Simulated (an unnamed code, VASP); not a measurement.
# Ta5N: VASP beside the unnamed code

INCAR

```
PREC = Accurate
ENCUT = 600
EDIFF = 1E-7
ISMEAR = 0
SIGMA = 0.2
LREAL = F
LASPH = T
NELM = 60
ALGO = Normal
ISIF = 3
LWAVE = F
LCHARG = F
GGA = PE
IBRION = 2
NSW = 36
EDIFFG = -0.08
```

The input KPOINTS:

```
regular mesh
0
Gamma
  6 6 2
```

The input POSCAR:

```
Ta5N
1.0
    3.0000000000      0.0000000000      0.0000000000
   -1.5000000000      2.5980762100      0.0000000000
    0.0000000000      0.0000000000     11.4700000000
Ta N
5 1
Direct
    0.6666666700      0.3333333300      0.8950000000
    0.3333333300      0.6666666700      0.1050000000
    0.6666666700      0.3333333300      0.3020000000
    0.3333333300      0.6666666700      0.6980000000
    0.0000000000      0.0000000000      0.5000000000
    0.0000000000      0.0000000000      0.0000000000
```

Input for the unnamed code:

```yaml
crystal:
  lattice:
    - [3.0, 0.0, 0.0]
    - [-1.5, 2.59807621, 0.0]
    - [0.0, 0.0, 11.47]
  atoms:
    - { symbol: Ta, position: [0.66666667, 0.33333333, 0.895] }
    - { symbol: Ta, position: [0.33333333, 0.66666667, 0.105] }
    - { symbol: Ta, position: [0.66666667, 0.33333333, 0.302] }
    - { symbol: Ta, position: [0.33333333, 0.66666667, 0.698] }
    - { symbol: Ta, position: [0.0, 0.0, 0.5] }
    - { symbol: "N", position: [0.0, 0.0, 0.0] }
basis:
  ecutwfc: 420
kpoints:
  mp_grid: { grid: [6, 6, 2] }
hamiltonian:
  xc: pbe
scf:
  occupations: { method: gaussian, width: 0.2 }
  lower_state_search: "off"
output:
  forces: true
  stress: true
  eigenvalues: true
relax:
  adjacent_minimum: "off"
  f_tol: 0.08
  max_steps: 16
  cell: { stress_tol: 0.8 }
```

Alike in both runs: task relaxation of cell and atoms; functional PBE; k mesh 6 × 6 × 2; occupations gaussian, width 0.2 eV; no spin polarisation.

|  | VASP | unnamed code |
| --- | --- | --- |
| version | VASP 6.6.1 | unnamed code |
| potentials or method | VASP PAW PBE potentials, release 64 (Ta_pv, N) | scalar-relativistic, plane waves, PAW |
| plane-wave cutoff (eV) | 600 | 420 |
| valence electrons in the cell | 60 | 70 |

|  | VASP | unnamed code | unnamed code less VASP |
| --- | --- | --- | --- |
| gap on the k mesh at the Fermi level, each at its own relaxed structure (eV) | none | none | - |
| relaxed volume (Å³/atom) | 16.31 | 16.29 | -0.019 |
| relaxed length of the cell vector where the two differ most in proportion (Å) | 12.035 | 11.980 | -0.0553 |

A gap of «none» marks a metal or a gap that the smearing closes. VASP's potentials hold 60 valence electrons a cell and the unnamed code's 70, so a difference there can come from the potentials and not from the codes.

The k mesh is coarse, so the values compare programs but aren't converged. Neither program's run includes spin-orbit coupling.

How long it took:

|  | VASP | unnamed code |
| --- | --- | --- |
| wall time | not given | 13 s |
| run on | 1 core | 1 thread |
| processor | Intel Xeon 6975P-C (Granite Rapids) | Intel Xeon Platinum 8488C (Sapphire Rapids) |
| launch command | `mpirun -np 1 vasp_std > vasp.out` | `dft run input.yaml --threads 1 --pin off --max-ram 2560MiB --backend cpu --events-out ev --progress --plain --runs-dir out` |

Each run was timed once on a shared host, so it is rough. The unnamed code's time covers its whole relaxation, of 5 steps. The unnamed code was a development build.
